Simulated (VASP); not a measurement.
Crystal: I.

```
CELL_PARAMETERS angstrom
3.58866 -2.14132 0.00000
3.58866 2.14132 0.00000
0.00000 0.00000 9.62721
ATOMIC_POSITIONS crystal
I 0.82543 0.17457 0.12318
I 0.67457 0.32543 0.62318
I 0.17457 0.82543 0.87682
I 0.32543 0.67457 0.37682
```

Base run:

| Item | Value |
| --- | --- |
| Program | VASP 6.6.1 |
| Functional | LDA |
| Potentials or basis | VASP PAW LDA potentials, release 64 (I) |
| Cutoff | 520 eV |
| k mesh | 9 × 9 × 4 |
| Occupations | gaussian, width 1 eV |
| Spin | no spin polarisation |

Its results: band gap on the k mesh 0.69 eV (least direct gap 1.04 eV); pressure 0.9 GPa; largest force 0.323 eV/Å.

Question: The run is repeated on the same cell with these changes: occupations from gaussian, width 1 eV to methfessel-paxton, width 0.01 eV. What comes out?

Answer: Band gap on the k mesh 0.63 eV (least direct gap 0.98 eV); pressure 0.0 GPa; largest force 0.029 eV/Å.

Caveats: spin-orbit coupling is left out, which moves the levels of the heavy elements; so wide a smearing shifts energies and pressures (at least some runs).

A k mesh can miss the band edges.

Of two timed runs behind this (LDA single point; inputs of 4 atoms), the shorter took 2.1 min of wall time and the longer 2.5 min, on one MPI rank of Intel Xeon Platinum 8375C (Ice Lake). Launch command: `mpirun -np 1 vasp_std > vasp.out`. The hosts were shared with other jobs.
